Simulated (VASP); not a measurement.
# Cu12CO in VASP: single point with PBE

Aim: the single point of Cu12CO with PBE.

All numbers are computed with VASP 6.6.1; they aren't measurements. Logs are shortened: lines on timing, memory, paths and dates and some standing lists are left out, and cuts for length are marked.

### Step 1. The cell of the first run

The cell holds a slab with vacuum, 14 atoms: a = 5.112 Å, b = 5.112 Å, c = 22.174 Å, α = 90.00°, β = 90.00°, γ = 60.00°.

### Step 2. Single point, PBE

The input, INCAR:

```
PREC = Accurate ; ENCUT = 520
EDIFF = 1E-6 ; ISMEAR = 0
SIGMA = 0.1 ; LREAL = F
LASPH = T ; NELM = 120
ALGO = Normal ; ISIF = 2
LWAVE = F ; LCHARG = F
LDIPOL = T ; IDIPOL = 3
DIPOL = 0.5 0.5 0.526 ; GGA = PE
NBANDS = 84 ; GGA_COMPAT = F
NELMDL = -8
```

The input, KPOINTS:

```
regular mesh
0
Gamma
  4 4 1
```

The input, POSCAR:

```
Cu12CO
1.0
    5.1123820280      0.0000000000      0.0000000000
    2.5561910140      4.4274527101      0.0000000000
    0.0000000000      0.0000000000     22.1742424462
Cu C O
12 1 1
Direct
    0.1666666667      0.1666666667      0.4058763235
    0.6666666667      0.1666666667      0.4058763235
    0.1666666667      0.6666666667      0.4058763235
    0.6666666667      0.6666666667      0.4058763235
   -0.1648879674      0.3324439837      0.4987710857
    0.3324439837      0.3324439837      0.4987710857
   -0.1666666667      0.8333333333      0.5023639202
    0.3324439837      0.8351120326      0.4987710857
   -0.0011123810     -0.0011123810      0.5950328504
    0.5022247620     -0.0011123810      0.5950328504
   -0.0011123810      0.5022247620      0.5950328504
    0.5000000000      0.5000000000      0.5896036167
    0.1666666667      0.1666666667      0.6568490758
    0.1666666667      0.1666666667      0.7098811482
```

Potentials or basis: VASP PAW PBE potentials, release 64 (Cu, C, O).

Launch:

```sh
cat potpaw_PBE.64/Cu/POTCAR potpaw_PBE.64/C/POTCAR potpaw_PBE.64/O/POTCAR > POTCAR
mpirun -np 1 vasp_std > vasp.out
```

OUTCAR:

```text
PREC = Accurate
   ENCUT = 520
   EDIFF = 1E-6
   ISMEAR = 0
   LREAL = F
   LASPH = T
   NELM = 120
   ISIF = 2
   GGA = PE
   NELMDL = -8

 ion  position               nearest neighbor table
   1  0.167  0.167  0.406-   6 2.53   5 2.53   8 2.53   2 2.56   2 2.56   3 2.56   4 2.56   3 2.56
                             4 2.56
   2  0.667  0.167  0.406-   5 2.54   6 2.54   1 2.56   1 2.56   3 2.56   4 2.56   4 2.56   3 2.56
                             7 2.60
   3  0.167  0.667  0.406-   8 2.54   6 2.54   4 2.56   4 2.56   1 2.56   2 2.56   2 2.56   1 2.56
                             7 2.60
   4  0.667  0.667  0.406-   8 2.54   5 2.54   3 2.56   3 2.56   1 2.56   2 2.56   1 2.56   2 2.56
                             7 2.60
   5  0.835  0.332  0.499-  12 2.50   1 2.53   2 2.54   4 2.54   6 2.54   8 2.54   7 2.56   7 2.56
                             6 2.57   8 2.57  11 2.60   9 2.60
   6  0.332  0.332  0.499-  12 2.50   1 2.53   2 2.54   3 2.54   5 2.54   8 2.54   7 2.56   7 2.56
                             5 2.57   8 2.57  11 2.60  10 2.60
   7  0.833  0.833  0.502-  10 2.52  11 2.52   9 2.52   8 2.56   5 2.56   6 2.56   6 2.56   8 2.56
                             5 2.56   4 2.60   3 2.60   2 2.60
   8  0.332  0.835  0.499-  12 2.50   1 2.53   3 2.54   4 2.54   6 2.54   5 2.54   7 2.56   7 2.56
                             5 2.57   6 2.57  10 2.60   9 2.60
   9  0.999  0.999  0.595-  13 2.02   7 2.52  10 2.54  11 2.54  12 2.56  12 2.56  10 2.57  11 2.57
                             8 2.60   5 2.60
  10  0.502  0.999  0.595-  13 2.02   7 2.52   9 2.54  11 2.54  12 2.56  12 2.56   9 2.57  11 2.57
                             8 2.60   6 2.60
  11  0.999  0.502  0.595-  13 2.02   7 2.52  10 2.54   9 2.54  12 2.56  12 2.56  10 2.57   9 2.57
                             5 2.60   6 2.60
  12  0.500  0.500  0.590-   6 2.50   5 2.50   8 2.50  11 2.56  11 2.56   9 2.56  10 2.56   9 2.56
                            10 2.56
  13  0.167  0.167  0.657-  14 1.18  10 2.02  11 2.02   9 2.02
  14  0.167  0.167  0.710-  13 1.18

  LATTYP: Found a hexagonal cell.
 ALAT       =     5.1123820280
 C/A-ratio  =     4.3373602217

  Lattice vectors:

 A1 = (  -2.5561910140,  -4.4274527101,   0.0000000000)
 A2 = (   5.1123820280,   0.0000000000,   0.0000000000)
 A3 = (   0.0000000000,   0.0000000000,  22.1742424462)

Analysis of symmetry for initial positions (statically):
=====================================================================
 Subroutine PRICEL returns:
 Original cell was already a primitive cell.

 Routine SETGRP: Setting up the symmetry group for a
 hexagonal supercell.

 Subroutine GETGRP returns: Found  6 space group operations
 (whereof  2 operations were pure point group operations)
 out of a pool of 24 trial point group operations.

The static configuration has the point symmetry C_1h.
 The point group associated with its full space group is C_3v.

Analysis of symmetry for dynamics (positions and initial velocities):
=====================================================================
 Subroutine PRICEL returns:
 Original cell was already a primitive cell.

 Routine SETGRP: Setting up the symmetry group for a
 hexagonal supercell.

 Subroutine GETGRP returns: Found  6 space group operations
 (whereof  2 operations were pure point group operations)
 out of a pool of 24 trial point group operations.

The dynamic configuration has the point symmetry C_1h.
 The point group associated with its full space group is C_3v.

 Subroutine INISYM returns: Found  6 space group operations
 (whereof  2 operations are pure point group operations),
 and found     1 'primitive' translations

----------------------------------------------------------------------------------------

                                     Primitive cell

  volume of cell :     501.9102

  direct lattice vectors                    reciprocal lattice vectors
     5.112382028  0.000000000  0.000000000     0.195603536 -0.112931754  0.000000000
     2.556191014  4.427452710  0.000000000     0.000000000  0.225863508  0.000000000
     0.000000000  0.000000000 22.174242446     0.000000000  0.000000000  0.045097369

  length of vectors
     5.112382028  5.112382028 22.174242446     0.225863508  0.225863508  0.045097369

  position of ions in fractional coordinates (direct lattice)
     0.166666667  0.166666667  0.405876324
     0.666666667  0.166666667  0.405876324
     0.166666667  0.666666667  0.405876324
[... 50 lines left out ...]
 Subroutine IBZKPT returns following result:
 ===========================================

 Found      4 irreducible k-points:

 Following reciprocal coordinates:
            Coordinates               Weight
  0.000000  0.000000  0.000000      1.000000
  0.250000  0.000000  0.000000      6.000000
  0.500000  0.000000  0.000000      3.000000
  0.500000  0.250000  0.000000      6.000000
   k-points           NKPTS =      4   k-points in BZ     NKDIM =      4   number of bands    NBANDS=     84
   number of dos      NEDOS =    301   number of ions     NIONS =     14
   total plane-waves  NPLWV = 268800
   dimension x,y,z NGX =    40 NGY =   40 NGZ =  168
   dimension x,y,z NGXF=    80 NGYF=   80 NGZF=  336
   ions per type =              12   1   1
   NGX,Y,Z   is equivalent  to a cutoff of  13.01, 13.01, 12.60 a.u.
   NGXF,Y,Z  is equivalent  to a cutoff of  26.01, 26.01, 25.19 a.u.
 SYSTEM =  unknown system
   PREC   = accura    normal or accurate (medium, high low for compatibility)
   ISTART =      0    job   : 0-new  1-cont  2-samecut
   ICHARG =      2    charge: 1-file 2-atom 10-const
   ISPIN  =      1    spin polarized calculation?
   LNONCOLLINEAR =      F non collinear calculations
   LSORBIT =      F    spin-orbit coupling
   LASPH  =      T    aspherical Exc in radial PAW
   ENCUT  =  520.0 eV  38.22 Ry    6.18 a.u.   9.51  9.51 41.23*2*pi/ulx,y,z
   NELM   =    120;   NELMIN=  2; NELMDL= -8     # of ELM steps
   EDIFF  = 0.1E-05   stopping-criterion for ELM
   LREAL  =      F    real-space projection
   EDIFFG = 0.1E-04   stopping-criterion for IOM
   NSW    =      0    number of steps for IOM
   IBRION =     -1    ionic relax: 0-MD 1-quasi-New 2-CG
   NFREE  =      0    steps in history (QN), initial steepest desc. (CG)
   ISIF   =      2    stress and relaxation
   ISYM   =      2    0-nonsym 1-usesym 2-fastsym
   POTIM  = 0.5000    time-step for ionic-motion
   TEBEG  =    0.0;   TEEND  =   0.0 temperature during run
   PSTRESS=    0.0 pullay stress
   NELECT =     142.0000    total number of electrons
   NUPDOWN=      -1.0000    fix difference up-down
   EMIN   =  10.00;   EMAX   =-10.00  energy-range for DOS
   EFERMI =   0.00;   METHOD = LEGACY
   ISMEAR =     0;   SIGMA  =   0.10  broadening in eV -4-tet -1-fermi 0-gaus
   EFERMI_NEDOS =   21; number of points for ismear=-14 and -15
   IALGO  =     38    algorithm
   IMIX   =      4    mixing-type and parameters
     AMIX     =   0.40;   BMIX     =  1.00
     AMIX_MAG =   1.60;   BMIX_MAG =  1.00
  volume/ion in A,a.u.               =      35.85       241.93
  Fermi-wavevector in a.u.,A,eV,Ry     =   1.074721  2.030928 15.715063  1.155025
  Thomas-Fermi vector in A             =   2.210557
   LORBIT       =      0    0 simple, 1 ext, 2 COOP (PROOUT), +10 PAW based schemes
   GGA     = PE    functional components
   LHFCALC =     F    Hartree Fock is set to
   AEXX    =    0.0000 exact exchange contribution
   IVDW    =     0    specifies the selected vdW correction
   LEPSILON=     F    determine dielectric tensor
   LRPA    =     F    only Hartree local field effects (RPA)
 non-spin polarized calculation
 Gauss-broadening in eV      SIGMA  =   0.10
  energy-cutoff  :      520.00
  volume of cell :      501.91
 maximum number of plane-waves:     13571
 NGX is ok and might be reduce to    40

 dipolmoment           0.000000      0.000000     -0.196590 electrons x Angstroem

 number of electron     142.0000022 magnetization

 dipolmoment           0.000000      0.000000      0.104011 electrons x Angstroem

 Free energy of the ion-electron system (eV)
  ---------------------------------------------------
  ext. energy  EPLUGINS =         0.00000000
  ---------------------------------------------------
  free energy    TOTEN  =       -56.62357703 eV

  energy without entropy =      -56.59731029  energy(sigma->0) =      -56.61044366

 E-fermi :  -1.1828     XC(G=0):  -4.7875

 val. band max:       -1.2218838607   @ k =   0.0000   0.0000   0.0000
 cond. band min:      -1.1611006295   @ k =   0.5000   0.0000   0.0000
 fundamental gap:      0.0607832312
 Fermi energy:        -1.1827803792

 k-point     1 :       0.0000    0.0000    0.0000
  band No.  band energies     occupation
      1     -24.5738      2.00000
      2     -11.6000      2.00000
      3      -9.6234      2.00000
      4      -8.5052      2.00000
      5      -7.8763      2.00000
      6      -7.8763      2.00000
[... 333 lines left out ...]
     82       4.2588      0.00000
     83       4.4490      0.00000
 [bands above 83 left out]

------------------------ aborting loop because EDIFF is reached ----------------------------------------

 vacuum level on the upper side and lower side of the slab       (xc-potential included)         0.248        -0.571

  FORCE on cell =-STRESS in cart. coord.  units (eV):
  Direction    XX          YY          ZZ          XY          YZ          ZX
  --------------------------------------------------------------------------------------
  -------------------------------------------------------------------------------------
  Total       -1.3849968     -1.3849968      1.0489952      0.0000000      0.0000000      0.0000000
  in kB       -4.4211306     -4.4211306      3.3485598      0.0000000      0.0000000      0.0000000
  external PRESSURE =      -1.8312338 kB  Pullay stress =       0.0000000 kB

 VOLUME and BASIS-vectors are now :
 -----------------------------------------------------------------------------
  energy-cutoff  :      520.00
  volume of cell :      501.91
      direct lattice vectors                 reciprocal lattice vectors
     5.112382028  0.000000000  0.000000000     0.195603536 -0.112931754  0.000000000
     2.556191014  4.427452710  0.000000000     0.000000000  0.225863508  0.000000000
     0.000000000  0.000000000 22.174242446     0.000000000  0.000000000  0.045097369

 POSITION                                       TOTAL-FORCE (eV/Angst)
 -----------------------------------------------------------------------------------
      1.27810      0.73791      9.00000         0.000000      0.000000     -0.023481
      3.83429      0.73791      9.00000        -0.000000     -0.034555     -0.015723
      2.55619      2.95164      9.00000        -0.029925      0.017277     -0.015723
      5.11238      2.95164      9.00000         0.029925      0.017277     -0.015723
      5.11920      1.47188     11.05987         0.002500     -0.001443      0.001618
      2.54937      1.47188     11.05987        -0.002500     -0.001443      0.001618
      6.39048      3.68954     11.13954         0.000000      0.000000      0.005063
      3.83429      3.69742     11.05987         0.000000      0.002886      0.001618
      7.66004      4.42253     13.19440        -0.021217     -0.012250     -0.006958
      5.12091      4.42253     13.19440         0.021217     -0.012250     -0.006958
      6.39048      2.22358     13.19440         0.000000      0.024500     -0.006958
      3.83429      2.21373     13.07401         0.000000      0.000000      0.013804
      1.27810      0.73791     14.56513         0.000000      0.000000     -0.628890
      1.27810      0.73791     15.74108         0.000000      0.000000      0.696694
 -----------------------------------------------------------------------------------
    total drift:                                0.000001      0.000001      0.001223

  FREE ENERGIE OF THE ION-ELECTRON SYSTEM (eV)
  ---------------------------------------------------
  free  energy   TOTEN  =       -56.6235770281 eV

  energy  without entropy=      -56.5973102895  energy(sigma->0) =      -56.61044366

 vacuum level on the upper side and lower side of the slab         4.276         3.443
```

It took 7.8 min on 1 thread of Intel Xeon Platinum 8375C at 2.90GHz (Ice Lake), shared host; peak memory 0.6 GiB.

Results:

```yaml
Free_energy: -56.6236 eV
Largest_force: 0.697 eV/Å
Band_gap_on_the_k_mesh: 0.06 eV (least direct gap 0.08 eV)
```

Forces on the atoms (eV/Å):
```
Cu   0.000  0.000 -0.023
Cu   0.000 -0.035 -0.016
Cu  -0.030  0.017 -0.016
Cu   0.030  0.017 -0.016
Cu   0.003 -0.001  0.002
Cu  -0.003 -0.001  0.002
Cu   0.000  0.000  0.005
Cu   0.000  0.003  0.002
Cu  -0.021 -0.012 -0.007
Cu   0.021 -0.012 -0.007
Cu   0.000  0.025 -0.007
Cu   0.000  0.000  0.014
C    0.000  0.000 -0.629
O    0.000  0.000  0.697
```
